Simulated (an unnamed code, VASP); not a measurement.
## One calculation of HfSi4, two programs

Contents of INCAR:

```
  PREC = Accurate
  ENCUT = 600
  EDIFF = 1E-7
  ISMEAR = 0
  SIGMA = 0.1
  LREAL = False
  LASPH = True
  NELM = 60
  ALGO = Normal
  ISIF = 3
  LWAVE = False
  LCHARG = False
  GGA = PE
  IBRION = 2
  NSW = 90
  EDIFFG = -0.04
```

KPOINTS

```
Automatic mesh
0
Gamma
  6 6 4
```

Contents of POSCAR:

```
HfSi4
1.0
    4.5083293400      0.0000000000      0.0000000000
   -2.2541646700      3.9043277400      0.0000000000
    0.0000000000      0.0000000000      4.7208437800
Hf Si
1 4
Direct
    0.0000000000      0.0000000000      0.5000000000
    0.4655290800      0.0000000000      0.5000000000
    0.0000000000      0.4655290800      0.5000000000
    0.5344709200      0.5344709200      0.5000000000
    0.0000000000      0.0000000000      0.0000000000
```

Input for the unnamed code:

```yaml
crystal:
  lattice:
    - [4.50832934, 0.0, 0.0]
    - [-2.25416467, 3.90432774, 0.0]
    - [0.0, 0.0, 4.72084378]
  atoms:
    - { symbol: Hf, position: [0.0, 0.0, 0.5] }
    - { symbol: Si, position: [0.46552908, 0.0, 0.5] }
    - { symbol: Si, position: [0.0, 0.46552908, 0.5] }
    - { symbol: Si, position: [0.53447092, 0.53447092, 0.5] }
    - { symbol: Si, position: [0.0, 0.0, 0.0] }
basis:
  ecutwfc: 420
kpoints:
  mp_grid: { grid: [6, 6, 4] }
hamiltonian:
  xc: pbe
scf:
  occupations: { method: gaussian, width: 0.1 }
  lower_state_search: "off"
output:
  forces: true
  stress: true
  eigenvalues: true
relax:
  adjacent_minimum: "off"
  f_tol: 0.04
  max_steps: 70
  cell: { stress_tol: 0.4 }
```

Alike in both runs: task relaxation of cell and atoms; functional PBE; k mesh 6 × 6 × 4; occupations gaussian, width 0.1 eV; no spin polarisation.

|  | VASP | unnamed code |
| --- | --- | --- |
| version | VASP 6.6.1 | unnamed code |
| potentials or method | VASP PAW PBE potentials, release 64 (Hf_pv, Si), cutoff 600 eV | scalar-relativistic, plane waves, PAW |
| valence electrons in the cell | 26 | 42 |

|  | VASP | unnamed code | unnamed code less VASP |
| --- | --- | --- | --- |
| gap on the k mesh at the Fermi level, each at its own relaxed structure (eV) | none | none | - |
| relaxed volume (Å³/atom) | 24.09 | 24.01 | -0.077 |
| relaxed length of the cell vector where the two differ most in proportion (Å) | 5.160 | 5.147 | -0.0136 |

A gap of «none» marks a metal or a gap that the smearing closes. VASP's potentials hold 26 valence electrons a cell and the unnamed code's 42, so a difference there can come from the potentials and not from the codes.

Spin-orbit coupling is off throughout. Noted on VASP's run: the volume moved by over 15 %.

Cost of the runs:

|  | unnamed code | VASP |
| --- | --- | --- |
| wall time | 94 s | not given |
| run on | 1 thread | 1 core |
| processor | Intel Xeon at 2.5 GHz (Skylake/Cascade Lake) | Intel Xeon 8259CL |
| launch command | `dft run input.yaml --threads 1 --pin off --max-ram 2560MiB --backend cpu --events-out ev --progress --plain --runs-dir out` | `mpirun -np 1 vasp_std > vasp.out` |

Each run was timed once on a host shared with other jobs, which can slow it. The unnamed code's time covers its whole relaxation, of 8 steps. The unnamed code was a development build.
